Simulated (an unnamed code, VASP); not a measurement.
## HgTe: VASP beside the unnamed code

Contents of POSCAR:

```
HgTe
1.0
    4.8346663537      0.0000000000      0.0000000000
   -2.4173331769      4.1869438811      0.0000000000
    0.0000000000      0.0000000000     10.8244691071
Hg Te
3 3
Direct
    0.3161415300      0.3161415300      0.0000000000
    0.0000000000      0.6838584700      0.6666666700
    0.6838584700      0.0000000000      0.3333333300
    0.4855709500      0.4855709500      0.5000000000
    0.0000000000      0.5144290500      0.1666666700
    0.5144290500      0.0000000000      0.8333333300
```

File INCAR.step1:

```
PREC = Accurate ; ENCUT = 550
ISMEAR = 0 ; SIGMA = 0.05
LREAL = F ; LASPH = T
NELM = 120 ; NBANDS = 36
GGA = PE ; ALGO = Normal
EDIFF = 1E-5 ; LWAVE = T
LCHARG = F ; GGA_COMPAT = F
```

The input INCAR.step2:

```
PREC = Accurate ; ENCUT = 550
EDIFF = 1E-6 ; ISMEAR = 0
SIGMA = 0.05 ; LREAL = F
LASPH = T ; NELM = 120
ALGO = Normal ; ISIF = 2
LWAVE = F ; LCHARG = F
METAGGA = R2SCAN ; LMIXTAU = T
NBANDS = 36 ; ISTART = 1
GGA_COMPAT = F
```

File KPOINTS:

```
regular mesh
0
Gamma
  6 6 4
```

Input for the unnamed code:

```yaml
crystal:
  lattice:
    - [4.8346663537, 0.0, 0.0]
    - [-2.4173331769, 4.1869438811, 0.0]
    - [0.0, 0.0, 10.8244691071]
  atoms:
    - { symbol: Hg, position: [0.31614153, 0.31614153, 0.0] }
    - { symbol: Hg, position: [0.0, 0.68385847, 0.66666667] }
    - { symbol: Hg, position: [0.68385847, 0.0, 0.33333333] }
    - { symbol: Te, position: [0.48557095, 0.48557095, 0.5] }
    - { symbol: Te, position: [0.0, 0.51442905, 0.16666667] }
    - { symbol: Te, position: [0.51442905, 0.0, 0.83333333] }
basis:
  ecutwfc: 500
  fft_grid_basis: typed
kpoints:
  mp_grid: { grid: [6, 6, 4] }
hamiltonian:
  xc: r2scan
  pseudopotentials: { kind: paw }
scf:
  occupations: { method: gaussian, width: 0.05 }
output:
  forces: true
  stress: true
  eigenvalues: true
  bader: true
  write_density: true
  volumetric_format: npy
  elf: true
```

Alike in both runs: task single point; functional r2SCAN; k mesh 6 × 6 × 4; occupations gaussian, width 0.05 eV; no spin polarisation.

|  | VASP | unnamed code |
| --- | --- | --- |
| version | VASP 6.6.1 | unnamed code |
| potentials or method | VASP PAW PBE potentials, release 64 (Hg, Te) | scalar-relativistic, plane waves, PAW |
| plane-wave cutoff (eV) | 550 | 500 |
| valence electrons in the cell | 54 | 108 |

```csv
,VASP,unnamed code,unnamed code less VASP
gap on the k mesh at the Fermi level (eV),0.65,0.67,+0.018
pressure (GPa),-3.7,-3.8,-0.08
"traceless stress, the component that is largest in VASP (GPa)",-0.60,-0.61,-0.008
rms of the force components (eV/Å),0.252,0.262,+0.0101
```

VASP's potentials were made for PBE, not for r2SCAN. Atom by atom the forces differ by 0.010 eV/Å (rms over components). VASP's potentials hold 54 valence electrons a cell and the unnamed code's 108, so a difference there can come from the potentials and not from the codes.

Spin-orbit coupling is off throughout.

Cost of the runs:

- unnamed code: 96 s of wall time on 2 threads of an Arm Neoverse N1, started by `dft run input.yaml --threads 2 --pin off --max-ram 4096MiB --backend cpu --events-out ev --progress --plain --runs-dir out`.

Each time is that of a single run on a shared host, so it is rough. A run may also have computed things that aren't shown. The unnamed code was a development build.
